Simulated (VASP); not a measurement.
# BeSe2 (P6/mmm) in VASP: further runs, part 2 of 2

VASP 6.6.1.

### 3 Single point, PBE

This run uses another cell than the first one, of 25.67 Å³/atom.

INCAR

```
  PREC = Accurate
  ENCUT = 600
  EDIFF = 1E-6
  ISMEAR = 0
  SIGMA = 0.2
  LREAL = F
  LASPH = T
  NELM = 120
  ALGO = Normal
  ISIF = 2
  LWAVE = F
  LCHARG = T
  GGA = PE
  LELF = T
  LVHAR = T
  NBANDS = 14
  GGA_COMPAT = F
```

KPOINTS

```
regular mesh
0
Gamma
  5 5 5
```

POSCAR

```
BeSe2
1.0
    4.5709626045      0.0000000000      0.0000000000
   -2.2854813023      3.9585697353      0.0000000000
    0.0000000000      0.0000000000      4.2560353874
Be Se
1 2
Direct
    0.0000000000      0.0000000000      0.5000000000
    0.3333333333      0.6666666667      0.5000000000
    0.6666666667      0.3333333333      0.5000000000
```

Potentials or basis: VASP PAW PBE potentials, release 64 (Be, Se).

On the command line:

```console
> cat potpaw_PBE.64/Be/POTCAR potpaw_PBE.64/Se/POTCAR > POTCAR
> mpirun -np 1 vasp_std > vasp.out
```

OUTCAR:

```text
PREC = Accurate
   ENCUT = 600
   EDIFF = 1E-6
   ISMEAR = 0
   LREAL = F
   LASPH = T
   NELM = 120
   ISIF = 2
   GGA = PE

 ion  position               nearest neighbor table
   1  0.000  0.000  0.500-
   2  0.333  0.667  0.500-   3 2.64   3 2.64   3 2.64
   3  0.667  0.333  0.500-   2 2.64   2 2.64   2 2.64

  LATTYP: Found a hexagonal cell.
 ALAT       =     4.5709626045
[... 436 lines left out ...]

------------------------ aborting loop because EDIFF is reached ----------------------------------------

  FORCE on cell =-STRESS in cart. coord.  units (eV):
  Direction    XX          YY          ZZ          XY          YZ          ZX
  --------------------------------------------------------------------------------------
  -------------------------------------------------------------------------------------
  Total       -0.0218217     -0.0218217      0.1051678      0.0000000     -0.0000000     -0.0000000
  in kB       -0.4539924     -0.4539924      2.1879745      0.0000000     -0.0000000     -0.0000000
  external PRESSURE =       0.4266632 kB  Pullay stress =       0.0000000 kB

 VOLUME and BASIS-vectors are now :
 -----------------------------------------------------------------------------
  energy-cutoff  :      600.00
  volume of cell :       77.01
      direct lattice vectors                 reciprocal lattice vectors
     4.570962605  0.000000000  0.000000000     0.218772300  0.126308246  0.000000000
    -2.285481302  3.958569735  0.000000000     0.000000000  0.252616492  0.000000000
     0.000000000  0.000000000  4.256035387     0.000000000  0.000000000  0.234960452

 POSITION                                       TOTAL-FORCE (eV/Angst)
 -----------------------------------------------------------------------------------
      0.00000      0.00000      2.12802        -0.000000     -0.000000      0.000000
     -0.00000      2.63905      2.12802         0.000000      0.000000      0.000000
      2.28548      1.31952      2.12802        -0.000000     -0.000000      0.000000
 -----------------------------------------------------------------------------------
    total drift:                                0.000000      0.000000      0.000000

  FREE ENERGIE OF THE ION-ELECTRON SYSTEM (eV)
  ---------------------------------------------------
  free  energy   TOTEN  =        -8.9302077675 eV

  energy  without entropy=       -8.8951782509  energy(sigma->0) =       -8.91269301
```

OSZICAR:

```text
N       E                     dE             d eps       ncg     rms          rms(c)
DAV:   1     0.627670953967E+02    0.62767E+02   -0.58253E+03   420   0.907E+02
DAV:   2    -0.405230168173E+01   -0.66819E+02   -0.61556E+02   622   0.142E+02
DAV:   3    -0.899918053607E+01   -0.49469E+01   -0.48827E+01   566   0.436E+01
DAV:   4    -0.905554225279E+01   -0.56362E-01   -0.56335E-01   510   0.528E+00
DAV:   5    -0.905605968384E+01   -0.51743E-03   -0.51742E-03   506   0.518E-01    0.601E+00
DAV:   6    -0.893871003629E+01    0.11735E+00   -0.74698E-02   492   0.162E+00    0.377E+00
DAV:   7    -0.892892113370E+01    0.97889E-02   -0.38473E-02   530   0.117E+00    0.880E-01
DAV:   8    -0.892957070381E+01   -0.64957E-03   -0.54986E-03   474   0.450E-01    0.876E-02
DAV:   9    -0.893006629724E+01   -0.49559E-03   -0.91415E-04   480   0.194E-01    0.752E-02
DAV:  10    -0.893017933793E+01   -0.11304E-03   -0.23078E-04   468   0.854E-02    0.146E-02
DAV:  11    -0.893020538723E+01   -0.26049E-04   -0.45099E-05   498   0.358E-02    0.721E-03
DAV:  12    -0.893020776856E+01   -0.23813E-05   -0.27832E-06   534   0.852E-03    0.412E-03
DAV:  13    -0.893020776747E+01    0.10890E-08   -0.10286E-06   426   0.581E-03
   1 F= -.89302078E+01 E0= -.89126930E+01  d E =-.350295E-01
```

stdout:

```text
POSCAR found type information on POSCAR BeSe
 POSCAR found :  2 types and       3 ions
 scaLAPACK will be used
 LDA part: xc-table for (Slater+PW92), standard interpolation
 POSCAR, INCAR and KPOINTS ok, starting setup
 FFT: planning ... GRIDC
 FFT: planning ... GRID_SOFT
 FFT: planning ... GRID
 WAVECAR not read
 entering main loop
```

It took 15 s on 1 thread of AMD EPYC 9R45 (Zen 5), shared host; peak memory 0.2 GiB.

Results:

```yaml
Free_energy: -8.9302 eV
Pressure: 0.0 GPa
Band_gap_on_the_k_mesh: zero (bands 7 and 8 overlap by 0.38 eV)
```

Caveat: semilocal functionals underestimate gaps, so a narrow gap can read as zero; this functional lacks dispersion, which binds the layers, so the pressure and a relaxed spacing across them are unreliable.

### 4 Single point, PBE

This run uses another cell than the first one, of 24.43 Å³/atom.

INCAR

```
SYSTEM = BeSe2
  PREC = Accurate
  ENCUT = 600
  EDIFF = 1E-6
  ISMEAR = 0
  SIGMA = 0.2
  LREAL = .FALSE.
  LASPH = .TRUE.
  NELM = 120
  ALGO = Normal
  ISIF = 2
  LWAVE = .FALSE.
  LCHARG = .FALSE.
  GGA = PE
  NBANDS = 14
  GGA_COMPAT = .FALSE.
```

KPOINTS

```
Automatic mesh
0
G
  7 7 3
  0 0 0
```

POSCAR

```
BeSe2
1.0
    3.2473404372     -0.0000000029      0.0000000000
   -1.6236702161      2.8122793148      0.0000000000
    0.0000000000      0.0000000000      8.0251510397
Be Se
1 2
Direct
    0.0000000000      0.0000000000      0.5000000000
    0.0000000000      0.0000000000      0.2485893478
    0.0000000000      0.0000000000      0.7514106522
```

On the command line:

```console
> cat potpaw_PBE.64/Be/POTCAR potpaw_PBE.64/Se/POTCAR > POTCAR
> mpirun -np 1 vasp_std > vasp.out
```

Wall time 12 s (1 thread of AMD EPYC 9R45 (Zen 5), shared host); peak memory 0.18 GiB.

Results (log left out):

```
Free energy            : -10.0538 eV
Pressure               : 0.3 GPa
Largest force          : 0.016 eV/Å
Band gap on the k mesh : zero (bands 7 and 8 overlap by 4.02 eV)
```

Forces in eV/Å, atoms in the order of the input:
```
Be   0.000  0.000  0.000
Se   0.000  0.000 -0.016
Se   0.000  0.000  0.016
```

Stress tensor (GPa, compression positive):
```
0.05 0.00 0.00
0.00 0.05 0.00
0.00 0.00 0.76
```

Levels at points of the mesh, in eV from the Fermi level:
```csv
k point,band 5,band 6,band 7,band 8,band 9,band 10
"(0.00, 0.00, 0.00)",1.30,1.30,1.67,1.77,1.77,7.74
```

Caveat: this functional lacks dispersion, which binds the layers, so the pressure and a relaxed spacing across them are unreliable.

### 5 The runs side by side

| cell | k mesh | gap on the mesh (eV) | pressure (GPa) |
| --- | --- | --- | --- |
| a = 4.600, b = 4.600, c = 3.178 Å, angles 90.0, 90.0, 120.0°, 3 atoms, atomic positions A | 5 × 5 × 5 | none | 0.1 |
| a = 4.571, b = 4.571, c = 4.256 Å, angles 90.0, 90.0, 120.0°, 3 atoms, atomic positions B | 5 × 5 × 5 | none | 0.0 |
| a = 3.247, b = 3.247, c = 8.025 Å, angles 90.0, 90.0, 120.0°, 3 atoms, atomic positions C | 7 × 7 × 3 | none | 0.3 |

Alike in all rows: task single point; level PBE; potentials or basis VASP PAW PBE potentials, release 64 (Be, Se); no spin polarisation; cutoff (eV) 600; smearing gaussian 0.2 eV.

Caveats: some runs use coarse meshes; this functional lacks dispersion, which binds the layers, so the pressure and a relaxed spacing across them are unreliable (at least some runs); semilocal functionals underestimate gaps, so a narrow gap can read as zero (at least some runs).

Total energies depend on the potentials used, so only differences within one code and one set of settings carry meaning.
